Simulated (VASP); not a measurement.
# MnO (Pm-3m) in VASP: a series of runs, part 2 of 2

VASP 6.6.1. The steps go on from the part before.

**3. Relaxation of cell and atoms, PBEsol-based screened hybrid, collinear spin, ferromagnetic start**

This run uses another cell than the first one, of 9.54 Å³/atom, 0.950 times its volume.

Input file POSCAR:

```
MnO
1.0
    2.6723886600      0.0000000000      0.0000000000
    0.0000000000      2.6723886600      0.0000000000
    0.0000000000      0.0000000000      2.6723886600
Mn O
1 1
Direct
    0.0000000000      0.0000000000      0.0000000000
    0.5000000000      0.5000000000      0.5000000000
```

Input file INCAR.step1:

```
ALGO     = Normal         # electronic algorithm
EDIFF    = 1E-5           # SCF threshold, eV
ENCUT    = 600            # plane-wave cutoff, eV
GGA      = PE             # functional
ISMEAR   = -1             # smearing method
ISPIN    = 2              # spin polarisation
LASPH    = True           # aspherical terms in the spheres
LCHARG   = False          # write CHGCAR
LMAXMIX  = 4              # l up to which the mixer works
LORBIT   = 11             # projections on sites
LREAL    = False          # projectors in reciprocal space
LWAVE    = True           # write WAVECAR
MAGMOM   = 4 0            # initial moments
NBANDS   = 20             # bands
NELM     = 150            # most SCF steps
PREC     = Accurate       # precision mode
SIGMA    = 0.05           # smearing width, eV
```

Input file INCAR.step2:

```
AEXX     = 0.25           # exact-exchange fraction
ALGO     = Normal         # electronic algorithm
EDIFF    = 1E-6           # SCF threshold, eV
EDIFFG   = -0.01          # ionic threshold
ENCUT    = 600            # plane-wave cutoff, eV
GGA      = PS             # functional
HFSCREEN = 0.207          # screening, 1/A
IBRION   = 2              # ionic algorithm
ISIF     = 3              # what is computed and relaxed
ISMEAR   = -1             # smearing method
ISPIN    = 2              # spin polarisation
ISTART   = 1            
LASPH    = True           # aspherical terms in the spheres
LCHARG   = False          # write CHGCAR
LHFCALC  = True           # exact exchange
LMAXMIX  = 4              # l up to which the mixer works
LORBIT   = 11             # projections on sites
LREAL    = False          # projectors in reciprocal space
LWAVE    = False          # write WAVECAR
MAGMOM   = 4 0            # initial moments
NELM     = 150            # most SCF steps
NSW      = 60             # ionic steps
PREC     = Accurate       # precision mode
PRECFOCK = Normal       
SIGMA    = 0.05           # smearing width, eV
```

Input file KPOINTS:

```
k-points
0
Gamma
  5 5 5
```

Potentials or basis: VASP PAW PBE potentials, release 64 (Mn_pv, O).

On the command line:

```console
> cat potpaw_PBE.64/Mn_pv/POTCAR potpaw_PBE.64/O/POTCAR > POTCAR
> cp INCAR.step1 INCAR
> mpirun -np 1 vasp_std > vasp.out
> cp INCAR.step2 INCAR
> mpirun -np 1 vasp_std > vasp.out
```

Wall time 46 min (1 thread of AMD EPYC 9R14 (Zen 4), shared host); peak memory 0.24 GiB.

Results (log left out):

```
Free energy                                           : -23.1257 eV
Relaxed volume                                        : 10.08 Å³/atom
Relaxed cell                                          : a = 2.722 Å, b = 2.722 Å, c = 2.722 Å, α = 90.00°, β = 90.00°, γ = 90.00°
Space group after relaxing (to 0.05 Å)                : Pm-3m (No. 221)
Energy gained by relaxing                             : 17.7 meV/atom
Ionic steps                                           : 3
Pressure after relaxing                               : 0.0 GPa
Band gap on the k mesh                                : 1.65 eV, indirect (least direct gap 3.16 eV)
Net moment                                            : 5.00 μB per cell
Site moments                                          : Mn +4.58; O +0.21 μB
Valence electrons inside the program's atomic spheres : Mn 11.31; O 5.00
```

The path:
| step | energy change (eV) | largest force (eV/Å) | pressure (GPa) | volume (Å³) |
| --- | --- | --- | --- | --- |
| 1 | 0.0000 | 0.0000 | 11.19 | 19.09 |
| 2 | -0.0176 | 0.0000 | -6.65 | 20.99 |
| 3 | -0.0354 | 0.0000 | 0.00 | 20.16 |

Final structure:
```xyz
2
Lattice="2.7216 0.0000 0.0000 0.0000 2.7216 0.0000 0.0000 0.0000 2.7216" Properties=species:S:1:pos:R:3 pbc="T T T"
Mn    0.0000    0.0000    0.0000
O     1.3608    1.3608    1.3608
```

Levels at points of the mesh, in eV from the valence-band top:
Spin up:
```csv
k point,band 9,band 10,band 11,band 12,band 13,band 14,band 15
"(0.00, 0.00, 0.00)",-2.73,-2.23,-2.23,-2.23,1.65,16.48,16.48
```
Spin down:
| k point | band 5 | band 6 | band 7 | band 8 | band 9 | band 10 |
| --- | --- | --- | --- | --- | --- | --- |
| (0.00, 0.00, 0.00) | -1.52 | -1.52 | -1.52 | 2.44 | 2.44 | 3.53 |

Caveat: the k points lie up to 0.46 Å⁻¹ apart in the final cell; the PAW data sets were made with another functional, which shifts forces and pressure a little; a cell with one magnetic atom can't hold antiferromagnetic order, which such compounds often take. A k mesh can miss the band edges.

**4. Single point, PBE**

This run uses another cell than the first one, of 9.54 Å³/atom, 0.950 times its volume.

Input file INCAR:

```
PREC = Accurate
ENCUT = 520
EDIFF = 1E-6
ISMEAR = -1
SIGMA = 0.05
LREAL = F
LASPH = T
NELM = 80
ALGO = Normal
ISIF = 2
LWAVE = F
LCHARG = T
GGA = PE
LELF = T
LVHAR = T
NBANDS = 16
```

Input file KPOINTS:

```
regular mesh
0
Gamma
  10 10 10
```

POSCAR is that of step 3.

On the command line:

```console
> cat potpaw_PBE.64/Mn_pv/POTCAR potpaw_PBE.64/O/POTCAR > POTCAR
> mpirun -np 1 vasp_std > vasp.out
```

Run time: 20 s. Hardware: 1 thread of Intel Xeon 8259CL, shared host; peak memory 0.13 GiB.

It converged, with:

- Free energy: -14.2022 eV
- Pressure: -28.1 GPa

Levels at points of the mesh, in eV from the Fermi level:
```
           k point  band 6  band 7  band 8  band 9  band 10  band 11  band 12  band 13
(0.00, 0.00, 0.00)   -3.42   -3.42   -2.71   -2.71     0.27     0.27     0.27     0.86
(0.50, 0.00, 0.00)   -4.11   -4.11   -2.22    0.39     0.49     1.12     1.12     5.99
(0.50, 0.50, 0.00)   -6.45   -2.67   -2.18   -0.96    -0.55    -0.55     0.99     7.29
(0.50, 0.50, 0.50)   -7.09   -7.09    1.04    1.04     1.49     1.49     1.49     7.13
```

Caveat: an odd number of electrons without spin polarisation forces a metal; a magnetic or distorted state may lie lower; the run has no spin polarisation; semilocal functionals often make such compounds metallic where correlation or magnetic order opens a gap, which also shifts bond lengths. Spin polarisation is off, so any magnetic state and its effect on volume and gap are missing.

**5. Single point, PBE, collinear spin, ferromagnetic start**

This run uses another cell than the first one, of 9.54 Å³/atom, 0.950 times its volume.

Input file INCAR:

```
SYSTEM = MnO
  PREC = Accurate
  ENCUT = 520
  EDIFF = 1E-7
  ISMEAR = -1
  SIGMA = 0.05
  LREAL = .FALSE.
  LASPH = .TRUE.
  NELM = 150
  ALGO = Normal
  ISIF = 2
  LWAVE = .FALSE.
  LCHARG = .FALSE.
  ISPIN = 2
  MAGMOM = 4 0
  LORBIT = 11
  LMAXMIX = 4
  GGA = PE
  NBANDS = 20
```

Input file KPOINTS:

```
regular mesh
0
G
  10 10 10
  0 0 0
```

POSCAR is that of step 4.

On the command line:

```console
> cat potpaw_PBE.64/Mn_pv/POTCAR potpaw_PBE.64/O/POTCAR > POTCAR
> mpirun -np 1 vasp_std > vasp.out
```

It took 52 s on 1 thread of Intel Xeon 8259CL, shared host; peak memory 0.15 GiB.

Results (log left out):

- Free energy: -15.2737 eV
- Pressure: 5.9 GPa
- Net moment: 4.19 μB per cell
- Site moments: Mn +3.90; O +0.11 μB
- Valence electrons inside the program's atomic spheres: Mn 11.46; O 4.95

Levels at points of the mesh, in eV from the Fermi level:
Spin up:
```
           k point  band 8  band 9  band 10  band 11  band 12  band 13  band 14  band 15  band 16  band 17
(0.00, 0.00, 0.00)   -3.00   -3.00    -1.36    -1.36    -1.36     0.36    15.06    15.06    19.33    19.33
(0.50, 0.00, 0.00)   -3.64   -1.26    -0.80     0.25     0.25     5.53     7.93    14.80    16.98    16.98
(0.50, 0.50, 0.00)   -2.38   -2.17    -2.12    -2.12    -0.59     6.28    10.49    10.49    16.02    23.72
(0.50, 0.50, 0.50)   -0.54   -0.54     0.54     0.54     0.54     6.44     6.44     6.44    15.49    20.68
```
Spin down:
| k point | band 4 | band 5 | band 6 | band 7 | band 8 | band 9 | band 10 | band 11 |
| --- | --- | --- | --- | --- | --- | --- | --- | --- |
| (0.00, 0.00, 0.00) | -19.97 | -2.73 | -2.73 | -2.73 | -0.95 | -0.95 | 1.76 | 2.69 |
| (0.50, 0.00, 0.00) | -18.84 | -7.87 | -3.16 | -3.16 | -0.32 | 2.55 | 2.83 | 3.23 |
| (0.50, 0.50, 0.00) | -18.31 | -5.88 | -5.88 | -1.95 | -0.49 | 1.12 | 1.70 | 1.70 |
| (0.50, 0.50, 0.50) | -17.47 | -6.30 | -6.30 | -6.30 | 3.36 | 3.36 | 3.58 | 3.58 |

Caveat: a cell with one magnetic atom can't hold antiferromagnetic order, which such compounds often take; semilocal functionals often make such compounds metallic where correlation or magnetic order opens a gap, which also shifts bond lengths. With open d or f shells a metallic result of PBE can be an artefact of self-interaction; +U or a hybrid may open a gap.

**6. Summary**

```csv
task,level,spin,cell,k mesh,cutoff (eV),grid for exact exchange (PRECFOCK),share of exact exchange,screening parameter,gap on the mesh (eV),pressure (GPa),moment (μB)
single point,PBEsol-based global hybrid,"collinear, ferromagnetic start","a = 2.719 Å, 2 atoms",5 × 5 × 5,520,Normal,0.25,-,2.43,0.5,5.00
relaxation of cell and atoms,PBEsol-based screened hybrid,"collinear, ferromagnetic start","relaxed from a = 2.672 Å, 2 atoms",5 × 5 × 5,600,Normal,0.25,0.207 1/Å,1.65,0.0,5.00
single point,PBE,off,"a = 2.672 Å, 2 atoms",10 × 10 × 10,520,-,-,-,none,-28.1,-
single point,PBE,"collinear, ferromagnetic start","a = 2.672 Å, 2 atoms",10 × 10 × 10,520,-,-,-,none,5.9,4.19
```

Alike in all rows: potentials or basis VASP PAW PBE potentials, release 64 (Mn_pv, O); smearing fermi-dirac 0.05 eV.

Caveats: some runs use coarse meshes; a cell with one magnetic atom can't hold antiferromagnetic order, which such compounds often take (some runs); the PAW data sets were made with another functional, which shifts forces and pressure a little (some runs); semilocal functionals often make such compounds metallic where correlation or magnetic order opens a gap, which also shifts bond lengths (some runs); an odd number of electrons without spin polarisation forces a metal (some runs); a magnetic or distorted state may lie lower (some runs).

Absolute energies hang on the potentials; compare differences alone.
